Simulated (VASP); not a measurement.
# B16WN18 (a cell with a defect) in VASP: notebook

Runs on B16WN18 (a cell with a defect). Level: PBE. Tasks: single point.

All numbers are computed with VASP 6.6.1; they aren't measurements. Logs are shortened: lines on timing, memory, paths and dates and some standing lists are left out, and cuts for length are marked.

### 1 The cell of the first run

The cell holds a defect, 35 atoms: a = 7.465 Å, b = 7.465 Å, c = 6.495 Å, α = 90.00°, β = 90.00°, γ = 120.00°.

### 2 Single point, PBE

Contents of INCAR:

```
SYSTEM = B16WN18
PREC = Accurate ; ENCUT = 520
EDIFF = 1E-6 ; ISMEAR = -1
SIGMA = 0.01 ; LREAL = Auto
LASPH = .TRUE. ; NELM = 120
ALGO = Normal ; ISIF = 2
LWAVE = .FALSE. ; LCHARG = .FALSE.
GGA = PE ; NBANDS = 99
GGA_COMPAT = .FALSE.
```

Contents of KPOINTS:

```
Automatic mesh
0
G
  1 1 1
  0 0 0
```

Contents of POSCAR:

```
B16WN18
1.0
    7.4650312844      0.0000000000      0.0000000000
   -3.7325156422      6.4649067324      0.0000000000
    0.0000000000      0.0000000000      6.4954828762
B W N
16 1 18
Direct
    0.1601975572      0.2589982026      0.2360086147
    0.1601827045      0.5900433202      0.2551311242
    0.1438231517      0.4164155696      0.7413965900
    0.1591620796      0.9205812915      0.2258366027
    0.1585319752      0.7447107352      0.7557912263
    0.4980128689      0.2588676939      0.2469832659
    0.5061354727      0.0513019476      0.6821532081
    0.4949340892      0.5900812858      0.2667585230
    0.4948982421      0.9230987763      0.2429330021
    0.4931655572      0.7217559769      0.7658779507
    0.8287022217      0.2576814807      0.2482904910
    0.8284810194      0.0616254069      0.7560577928
    0.8279551709      0.5903560609      0.2609992957
    0.8158305990      0.4023151917      0.7554714792
    0.8278575278      0.9230880315      0.2574141431
    0.8307409905      0.7295271910      0.8092033780
    0.3103884336      0.2095417270      0.8258755667
    0.0501648964      0.1958826188      0.7586900315
    0.2750779911      0.1493579922      0.1846788258
    0.0379157474      0.5241834662      0.7226303278
    0.2713006173      0.4786699104      0.2606856813
    0.0607680580      0.8578224588      0.8145113963
    0.2719599066      0.8131560095      0.2414853935
    0.3996904883      0.1550082885      0.5971562141
    0.6063958165      0.1459867985      0.2346502132
    0.3590974252      0.4991186598      0.7788883319
    0.6051690069      0.4791889010      0.2716505485
    0.3859312535      0.8373665669      0.7338957613
    0.6048921959      0.8126624739      0.2620011841
    0.7202485461      0.1741505963      0.7269447270
    0.9393250129      0.1461619507      0.2490856514
    0.7099805085      0.5020372530      0.8220109136
    0.9385458029      0.4795500572      0.2515480697
    0.7171452678      0.8392343580      0.7796879517
    0.9399856541      0.8140368476      0.2609717244
```

Potentials or basis: VASP PAW PBE potentials, release 64 (B, W_sv, N).

The run is started by

```bash
$ cat potpaw_PBE.64/B/POTCAR potpaw_PBE.64/W_sv/POTCAR potpaw_PBE.64/N/POTCAR > POTCAR
$ mpirun -np 1 vasp_gam > vasp.out
```

OUTCAR:

```text
SYSTEM = B16WN18
   PREC = Accurate
   ENCUT = 520
   EDIFF = 1E-6
   ISMEAR = -1
   LREAL = Auto
   LASPH = .TRUE.
   NELM = 120
   ISIF = 2
   GGA = PE

 ion  position               nearest neighbor table
   1  0.160  0.259  0.236-  21 1.43  31 1.43  19 1.49
   2  0.160  0.590  0.255-  33 1.43  21 1.44  23 1.45
   3  0.144  0.416  0.741-  20 1.39  26 1.43  18 1.44  17 2.48
   4  0.159  0.921  0.226-  23 1.43  35 1.44  19 1.50
   5  0.159  0.745  0.756-  22 1.42  20 1.44  28 1.49
   6  0.498  0.259  0.247-  25 1.43  27 1.43  19 1.50
   7  0.506  0.051  0.682-  30 1.42  28 1.43  24 1.47  17 2.48
   8  0.495  0.590  0.267-  27 1.43  29 1.44  21 1.45
   9  0.495  0.923  0.243-  29 1.43  23 1.44  25 1.44
  10  0.493  0.722  0.766-  34 1.45  26 1.45  28 1.46
  11  0.829  0.258  0.248-  33 1.43  31 1.44  25 1.44
  12  0.828  0.062  0.756-  30 1.44  18 1.44  34 1.45
  13  0.828  0.590  0.261-  33 1.43  27 1.44  35 1.45
  14  0.816  0.402  0.755-  32 1.40  20 1.45  30 1.49
  15  0.828  0.923  0.257-  35 1.43  29 1.44  31 1.44
  16  0.831  0.730  0.809-  34 1.46  32 1.47  22 1.49
  17  0.310  0.210  0.826-  24 1.76  18 1.94  26 2.03  22 2.34  19 2.36   7 2.48   3 2.48
  18  0.050  0.196  0.759-   3 1.44  12 1.44  17 1.94
  19  0.275  0.149  0.185-   1 1.49   6 1.50   4 1.50  17 2.36
  20  0.038  0.524  0.723-   3 1.39   5 1.44  14 1.45
  21  0.271  0.479  0.261-   1 1.43   2 1.44   8 1.45
  22  0.061  0.858  0.815-   5 1.42  16 1.49  17 2.34
  23  0.272  0.813  0.241-   4 1.43   9 1.44   2 1.45
  24  0.400  0.155  0.597-   7 1.47  17 1.76
  25  0.606  0.146  0.235-   6 1.43  11 1.44   9 1.44
  26  0.359  0.499  0.779-   3 1.43  10 1.45  17 2.03
  27  0.605  0.479  0.272-   8 1.43   6 1.43  13 1.44
  28  0.386  0.837  0.734-   7 1.43  10 1.46   5 1.49
  29  0.605  0.813  0.262-   9 1.43   8 1.44  15 1.44
  30  0.720  0.174  0.727-   7 1.42  12 1.44  14 1.49
  31  0.939  0.146  0.249-   1 1.43  11 1.44  15 1.44
  32  0.710  0.502  0.822-  14 1.40  16 1.47
  33  0.939  0.480  0.252-  13 1.43   2 1.43  11 1.43
  34  0.717  0.839  0.780-  12 1.45  10 1.45  16 1.46
  35  0.940  0.814  0.261-  15 1.43   4 1.44  13 1.45

  LATTYP: Found a hexagonal cell.
 ALAT       =     7.4650312844
 C/A-ratio  =     0.8701213202

  Lattice vectors:

 A1 = (   7.4650312844,   0.0000000000,   0.0000000000)
 A2 = (  -3.7325156422,   6.4649067324,   0.0000000000)
 A3 = (   0.0000000000,   0.0000000000,   6.4954828762)

Analysis of symmetry for initial positions (statically):
=====================================================================
 Subroutine PRICEL returns:
 Original cell was already a primitive cell.

 Routine SETGRP: Setting up the symmetry group for a
 hexagonal supercell.

 Subroutine GETGRP returns: Found  1 space group operations
 (whereof  1 operations were pure point group operations)
 out of a pool of 24 trial point group operations.

The static configuration has the point symmetry C_1 .

Analysis of symmetry for dynamics (positions and initial velocities):
=====================================================================
 Subroutine PRICEL returns:
 Original cell was already a primitive cell.

 Routine SETGRP: Setting up the symmetry group for a
 hexagonal supercell.

 Subroutine GETGRP returns: Found  1 space group operations
 (whereof  1 operations were pure point group operations)
 out of a pool of 24 trial point group operations.

The dynamic configuration has the point symmetry C_1 .

 Subroutine INISYM returns: Found  1 space group operations
 (whereof  1 operations are pure point group operations),
 and found     1 'primitive' translations

----------------------------------------------------------------------------------------

                                     Primitive cell

  volume of cell :     313.4768

  direct lattice vectors                    reciprocal lattice vectors
     7.465031284  0.000000000  0.000000000     0.133957911  0.077340636  0.000000000
    -3.732515642  6.464906732  0.000000000     0.000000000  0.154681273  0.000000000
     0.000000000  0.000000000  6.495482876     0.000000000  0.000000000  0.153953142

  length of vectors
     7.465031284  7.465031284  6.495482876     0.154681273  0.154681273  0.153953142

  position of ions in fractional coordinates (direct lattice)
     0.160197557  0.258998203  0.236008615
     0.160182705  0.590043320  0.255131124
     0.143823152  0.416415570  0.741396590
     0.159162080  0.920581291  0.225836603
     0.158531975  0.744710735  0.755791226
     0.498012869  0.258867694  0.246983266
[... 27 lines left out ...]
     0.717145268  0.839234358  0.779687952
     0.939985654  0.814036848  0.260971724

  ion indices of the primitive-cell ions
   primitive index   ion index
                 1           1
                 2           2
                 3           3
                 4           4
                 5           5
                 6           6
[... 27 lines left out ...]
                34          34
                35          35

----------------------------------------------------------------------------------------

 KPOINTS: Automatic mesh

Automatic generation of k-mesh.
 Grid dimensions read from file:
 generate k-points for:    1    1    1

 Generating k-lattice:

  Cartesian coordinates                     Fractional coordinates (reciprocal lattice)
     0.133957911  0.077340636  0.000000000     1.000000000 -0.000000000  0.000000000
     0.000000000  0.154681273  0.000000000     0.000000000  1.000000000  0.000000000
     0.000000000  0.000000000  0.153953142     0.000000000  0.000000000  1.000000000

  Length of vectors
     0.154681273  0.154681273  0.153953142

  Shift w.r.t. Gamma in fractional coordinates (k-lattice)
     0.000000000  0.000000000  0.000000000

 Subroutine IBZKPT returns following result:
 ===========================================

 Found      1 irreducible k-points:

 Following reciprocal coordinates:
            Coordinates               Weight
  0.000000  0.000000  0.000000      1.000000
   k-points           NKPTS =      1   k-points in BZ     NKDIM =      1   number of bands    NBANDS=     99
   number of dos      NEDOS =    301   number of ions     NIONS =     35
   total plane-waves  NPLWV = 150528
   dimension x,y,z NGX =    56 NGY =   56 NGZ =   48
   dimension x,y,z NGXF=   112 NGYF=  112 NGZF=   96
   ions per type =              16   1  18
   NGX,Y,Z   is equivalent  to a cutoff of  12.47, 12.47, 12.29 a.u.
   NGXF,Y,Z  is equivalent  to a cutoff of  24.94, 24.94, 24.57 a.u.
 SYSTEM =  B16WN18
   PREC   = accura    normal or accurate (medium, high low for compatibility)
   ISTART =      0    job   : 0-new  1-cont  2-samecut
   ICHARG =      2    charge: 1-file 2-atom 10-const
   ISPIN  =      1    spin polarized calculation?
   LNONCOLLINEAR =      F non collinear calculations
   LSORBIT =      F    spin-orbit coupling
   LASPH  =      T    aspherical Exc in radial PAW
   ENCUT  =  520.0 eV  38.22 Ry    6.18 a.u.  13.88 13.88 12.08*2*pi/ulx,y,z
   NELM   =    120;   NELMIN=  2; NELMDL= -5     # of ELM steps
   EDIFF  = 0.1E-05   stopping-criterion for ELM
   LREAL  =      T    real-space projection
   EDIFFG = 0.1E-04   stopping-criterion for IOM
   NSW    =      0    number of steps for IOM
   IBRION =     -1    ionic relax: 0-MD 1-quasi-New 2-CG
   NFREE  =      0    steps in history (QN), initial steepest desc. (CG)
   ISIF   =      2    stress and relaxation
   ISYM   =      2    0-nonsym 1-usesym 2-fastsym
   POTIM  = 0.5000    time-step for ionic-motion
   TEBEG  =    0.0;   TEEND  =   0.0 temperature during run
   PSTRESS=    0.0 pullay stress
   NELECT =     152.0000    total number of electrons
   NUPDOWN=      -1.0000    fix difference up-down
   EMIN   =  10.00;   EMAX   =-10.00  energy-range for DOS
   EFERMI =   0.00;   METHOD = LEGACY
   ISMEAR =    -1;   SIGMA  =   0.01  broadening in eV -4-tet -1-fermi 0-gaus
   EFERMI_NEDOS =   21; number of points for ismear=-14 and -15
   IALGO  =     38    algorithm
   IMIX   =      4    mixing-type and parameters
     AMIX     =   0.40;   BMIX     =  1.00
     AMIX_MAG =   1.60;   BMIX_MAG =  1.00
  volume/ion in A,a.u.               =       8.96        60.44
  Fermi-wavevector in a.u.,A,eV,Ry     =   1.286138  2.430448 22.506091  1.654151
  Thomas-Fermi vector in A             =   2.418230
   LORBIT       =      0    0 simple, 1 ext, 2 COOP (PROOUT), +10 PAW based schemes
   GGA     = PE    functional components
   LHFCALC =     F    Hartree Fock is set to
   AEXX    =    0.0000 exact exchange contribution
   IVDW    =     0    specifies the selected vdW correction
   LEPSILON=     F    determine dielectric tensor
   LRPA    =     F    only Hartree local field effects (RPA)
 non-spin polarized calculation
  energy-cutoff  :      520.00
  volume of cell :      313.48
 maximum number of plane-waves:      4207
 NGX is ok and might be reduce to    54
   NGX = 27   NGY = 27   NGZ = 25

 number of electron     152.0000001 magnetization

 Free energy of the ion-electron system (eV)
  ---------------------------------------------------
  ext. energy  EPLUGINS =         0.00000000
  ---------------------------------------------------
  free energy    TOTEN  =      -301.25953027 eV

  energy without entropy =     -301.25953027  energy(sigma->0) =     -301.25953027

 E-fermi :   3.9680     XC(G=0): -10.4447

 val. band max:        3.7024215519   @ k =   0.0000   0.0000   0.0000
 cond. band min:       4.8586534229   @ k =   0.0000   0.0000   0.0000
 fundamental gap:      1.1562318710
 Fermi energy:         3.9680168160

 k-point     1 :       0.0000    0.0000    0.0000
  band No.  band energies     occupation
      1     -71.3980      2.00000
      2     -35.7773      2.00000
      3     -35.7545      2.00000
      4     -35.4333      2.00000
      5     -15.1662      2.00000
      6     -14.1169      2.00000
[... 80 lines left out ...]
     87       9.3855      0.00000
     88       9.5483      0.00000
 [bands above 88 left out]

------------------------ aborting loop because EDIFF is reached ----------------------------------------

  FORCE on cell =-STRESS in cart. coord.  units (eV):
  Direction    XX          YY          ZZ          XY          YZ          ZX
  --------------------------------------------------------------------------------------
  -------------------------------------------------------------------------------------
  Total       24.1753983     -0.5885107     15.7690024    -10.4006064      0.6108901     -0.1339398
  in kB      123.5602797     -3.0078735     80.5952531    -53.1574212      3.1222549     -0.6845655
  external PRESSURE =      67.0492198 kB  Pullay stress =       0.0000000 kB

 VOLUME and BASIS-vectors are now :
 -----------------------------------------------------------------------------
  energy-cutoff  :      520.00
  volume of cell :      313.48
      direct lattice vectors                 reciprocal lattice vectors
     7.465031284  0.000000000  0.000000000     0.133957911  0.077340636  0.000000000
    -3.732515642  6.464906732  0.000000000     0.000000000  0.154681273  0.000000000
     0.000000000  0.000000000  6.495482876     0.000000000  0.000000000  0.153953142

 POSITION                                       TOTAL-FORCE (eV/Angst)
 -----------------------------------------------------------------------------------
      0.22916      1.67440      1.53299        -0.378147      0.249525      0.120212
     -1.00658      3.81458      1.65720        -0.193993      0.151741      0.078159
     -0.48063      2.69209      4.81573         0.329474     -0.317784      0.201116
     -2.24793      5.95147      1.46692        -0.008177     -0.126843     -0.090933
     -1.59620      4.81449      4.90923         0.261448      0.093985      0.041876
      2.75145      1.67356      1.60428         0.100841      0.207281     -0.161424
[... 27 lines left out ...]
      2.22106      5.42557      5.06445        -0.134145      0.270772     -0.026150
      3.97862      5.26267      1.69514        -0.032457     -0.006568      0.001405
 -----------------------------------------------------------------------------------
    total drift:                               -0.002032      0.002825      0.000976

  FREE ENERGIE OF THE ION-ELECTRON SYSTEM (eV)
  ---------------------------------------------------
  free  energy   TOTEN  =      -301.2595302723 eV

  energy  without entropy=     -301.2595302722  energy(sigma->0) =     -301.25953027
```

Run time: 47 s. Hardware: 1 thread of Intel Xeon 6975P-C (Granite Rapids), shared host; peak memory 0.36 GiB.

Results:

```yaml
Free_energy: -301.2595 eV
Pressure: 6.7 GPa
Largest_force: 1.402 eV/Å
Band_gap_on_the_k_mesh: 1.16 eV
```

Forces on the atoms (eV/Å):
```
B   -0.378  0.250  0.120
B   -0.194  0.152  0.078
B    0.329 -0.318  0.201
B   -0.008 -0.127 -0.091
B    0.261  0.094  0.042
B    0.101  0.207 -0.161
B    0.355 -0.258  0.110
B   -0.086  0.045  0.000
B   -0.195  0.132 -0.059
B    0.312 -0.334  0.053
B   -0.165  0.197  0.019
B    0.316 -0.181 -0.015
B    0.033  0.061  0.054
B    0.095 -0.410 -0.132
B   -0.161  0.114  0.024
B   -0.019 -0.234  0.264
W   -1.255  0.107 -0.617
N   -0.338  0.233  0.445
N    0.255 -0.099 -0.410
N   -0.527  0.447 -0.006
N    0.186 -0.218  0.063
N    1.002  0.278  0.356
N    0.019 -0.007 -0.041
N    0.508 -0.324  0.341
N   -0.178 -0.151  0.040
N   -0.104  0.454  0.339
N   -0.231 -0.197  0.163
N   -0.357  0.106 -0.586
N    0.168 -0.111  0.035
N   -0.251  0.405 -0.580
N    0.211 -0.233 -0.039
N    0.398 -0.186  0.026
N    0.064 -0.158 -0.012
N   -0.134  0.271 -0.026
N   -0.032 -0.007  0.001
```

Stress tensor (GPa, compression positive):
```
12.36 -5.32 -0.07
-5.32 -0.30  0.31
-0.07  0.31  8.06
```

Caveat: the k points lie up to 0.97 Å⁻¹ apart, too coarse for converged energies, forces and pressures; spin-orbit coupling is left out, which moves the levels of the heavy elements.

### 3 Single point, PBE, collinear spin

Contents of INCAR:

```
SYSTEM = B16WN18
PREC = Accurate
ENCUT = 520
EDIFF = 1E-6
ISMEAR = -1
SIGMA = 0.01
LREAL = Auto
LASPH = .True.
NELM = 200
ALGO = Normal
ISIF = 2
LWAVE = .False.
LCHARG = .True.
ISPIN = 2
MAGMOM = 0 0 0.01 0 0 0 0.01 0 0 0 0 0 0 0 0 0 0.31 0.01 0 -0.01 0 0 0 -0.02 0 0.01 0 0.02 0 0.02 0 -0.01 0 0 0
LORBIT = 11
NUPDOWN = 1.0
LMAXMIX = 4
GGA = PE
LELF = .True.
LVHAR = .True.
NELECT = 153.0
NBANDS = 103
GGA_COMPAT = .False.
```

Contents of KPOINTS:

```
regular mesh
0
Gamma
  1 1 1
  0 0 0
```

Contents of POSCAR:

```
B16WN18
1.0
    7.4650312844      0.0000000000      0.0000000000
   -3.7325156422      6.4649067324      0.0000000000
    0.0000000000      0.0000000000      6.4954828762
B W N
16 1 18
Direct
    0.1388752450      0.2382766715      0.2405789809
    0.1383178430      0.5711337602      0.2564875982
    0.1702296734      0.4360128327      0.7562518637
    0.1388345447      0.9046411534      0.2298499606
    0.1841642752      0.7635619268      0.7452283769
    0.4683333361      0.2313410454      0.3083539544
    0.5292153289      0.0764488475      0.6810846765
    0.4735368166      0.5701978604      0.2650230680
    0.4739132972      0.9047303708      0.2449257144
    0.5196327001      0.7478304632      0.7671558487
    0.8048403632      0.2368253801      0.2489912012
    0.8556731061      0.0858235950      0.7638531705
    0.8040085784      0.5700007764      0.2588283256
    0.8431130604      0.4230731518      0.7464620644
    0.8059800201      0.9039536743      0.2488640663
    0.8568987145      0.7500425654      0.7984077234
    0.3525914640      0.2423801438      0.8068063463
    0.0754355928      0.2172188135      0.7855939228
    0.2527656582      0.1305635000      0.2129951725
    0.0651207609      0.5421260949      0.7166237772
    0.2492025679      0.4600144059      0.2632760597
    0.0863814796      0.8755442524      0.7979731675
    0.2499596956      0.7941746038      0.2451573486
    0.4264515496      0.1833259377      0.5641285481
    0.5846156903      0.1254091164      0.2467667418
    0.3879650788      0.5269565198      0.7922432854
    0.5835188958      0.4609099727      0.2777774554
    0.4114517341      0.8600806743      0.7247796756
    0.5833022419      0.7927168263      0.2514949993
    0.7453487349      0.1954914045      0.7227213830
    0.9165950937      0.1266068628      0.2447719036
    0.7331037233      0.5214276304      0.8028144782
    0.9161038694      0.4599318904      0.2533616708
    0.7434464122      0.8622999778      0.7800555741
    0.9171249339      0.7938670651      0.2508829695
```

Potentials or basis: VASP PAW PBE potentials, release 64 (B, W_sv, N).

The run is started by

```bash
$ cat potpaw_PBE.64/B/POTCAR potpaw_PBE.64/W_sv/POTCAR potpaw_PBE.64/N/POTCAR > POTCAR
$ mpirun -np 1 vasp_gam > vasp.out
```

Wall time 2 min (1 thread of Intel Xeon 6975P-C (Granite Rapids), shared host); peak memory 0.48 GiB.

The run converged. Its results:

```
Free energy                                           : -296.5579 eV
Largest force                                         : 1.698 eV/Å
Net moment                                            : 1.00 μB per cell
Site moments                                          : B +0.00, +0.02, +0.01, -0.00 (each value once); W +0.67; N +0.01, -0.00, -0.01, -0.03, +0.00, +0.02 (each value once) μB
Valence electrons inside the program's atomic spheres : B 2.20, 2.21, 2.32, 2.17, 2.05, 2.16, 2.22, 2.23, 2.18, 2.07 (each value once); W 12.03; N 3.97, 3.99, 4.07, 4.05, 3.88, 3.85, 4.06, 3.96, 4.04, 4.02, 4.03, 4.01 (each value once)
```

Forces on the atoms (eV/Å):
```
B   -0.266  0.252  0.036
B   -0.223  0.126  0.066
B    0.376 -0.255  0.283
B   -0.078 -0.011 -0.186
B    0.113  0.156 -0.022
B    0.096  0.196 -0.383
B    0.195 -0.254  0.026
B   -0.127  0.051 -0.077
B   -0.278  0.177  0.011
B    0.422 -0.140  0.053
B   -0.220  0.192  0.072
B    0.168 -0.414  0.007
B   -0.104  0.073  0.021
B    0.021 -0.297 -0.154
B   -0.246  0.125 -0.017
B    0.282 -0.227  0.189
W   -1.371  0.425 -0.907
N   -0.045  0.317  0.344
N    0.125 -0.088  0.034
N   -0.291  0.217 -0.126
N    0.179 -0.261  0.087
N    0.667 -0.120  0.348
N    0.141 -0.076  0.002
N    0.561 -0.299  0.570
N   -0.022 -0.156  0.145
N   -0.196  0.254  0.228
N   -0.046 -0.124  0.254
N   -0.378  0.185 -0.482
N    0.275 -0.105 -0.027
N   -0.173  0.371 -0.481
N    0.180 -0.255 -0.051
N    0.422 -0.082  0.308
N    0.192 -0.170 -0.040
N   -0.352  0.311 -0.027
N    0.001 -0.097 -0.102
```

Caveat: the k points lie up to 0.97 Å⁻¹ apart, too coarse for converged energies, forces and pressures; the cell carries a net charge on a neutralising background, which shifts energy and pressure; the cell is charged against a uniform background, so pressure and absolute levels hang on convention; spin-orbit coupling is left out, which moves the levels of the heavy elements; the total moment is fixed, so each spin has its own Fermi level and the state may be an excited one.

(Part 1 of 2 ends here.)
